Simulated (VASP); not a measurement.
**BaTiO3: single point with HSE06**

The system is BaTiO3.

```
CELL_PARAMETERS angstrom
3.99410 -0.09666 0.00000
-0.09666 3.99410 0.00000
0.00000 0.00000 3.99410
ATOMIC_POSITIONS crystal
Ba 0.50000 0.50000 0.50000
Ti 0.00000 0.00000 0.00000
O 0.50000 0.00000 0.00000
O 0.00000 0.50000 0.00000
O 0.00000 0.00000 0.50000
```

This cell differs from its parent crystal: shear xy strain -4.8%.

```yaml
Program: VASP 6.6.1
Task: single point
Functional: HSE06
Potentials_or_basis: VASP PAW PBE potentials, release 64 (Ba_sv, Ti_sv, O)
Cutoff: 520 eV
k_mesh: 4 × 4 × 4
Occupations: gaussian, width 0.01 eV
Spin: no spin polarisation
Dipole_correction: no
Grid_for_exact_exchange_PRECFOCK: Fast
Further_INCAR_settings: ALGO = Normal; EDIFF = 1e-07; NBANDS = 28
Share_of_exact_exchange: 0.25
Screening_parameter: 0.2079 1/Å
```

- Pressure: -0.3 GPa
- Band gap on the k mesh: 2.98 eV

Stress tensor (GPa, compression positive):
```
-0.26  6.73  0.00
 6.73 -0.26  0.00
 0.00  0.00 -0.44
```

Levels at points of the mesh, in eV from the valence-band top:
```csv
k point,band 18,band 19,band 20,band 21,band 22,band 23
"(0.00, 0.00, 0.00)",-0.30,-0.18,0.00,2.98,3.06,3.17
"(0.50, 0.00, 0.00)",-1.98,-0.82,-0.81,3.26,5.00,5.02
"(0.50, 0.50, 0.00)",-1.06,-0.86,-0.11,4.97,5.10,5.55
"(0.00, 0.00, 0.50)",-1.84,-1.04,-0.56,3.26,4.98,5.06
"(0.50, 0.00, 0.50)",-0.96,-0.96,-0.14,5.01,5.03,5.56
"(0.50, 0.50, 0.50)",-0.09,-0.02,-0.01,5.77,5.82,5.89
```

It took 13 min on 2 MPI ranks on Intel(R) Xeon(R) Platinum 8559C (Emerald Rapids), with other jobs on the host, peak memory 0.3 GiB a rank.

Caveat: the cell differs from its parent crystal (shear xy strain -4.8%); the PAW data sets were made with another functional, which shifts forces and pressure a little; spin-orbit coupling is left out, which moves the levels of the heavy elements. A k mesh can miss the band edges.
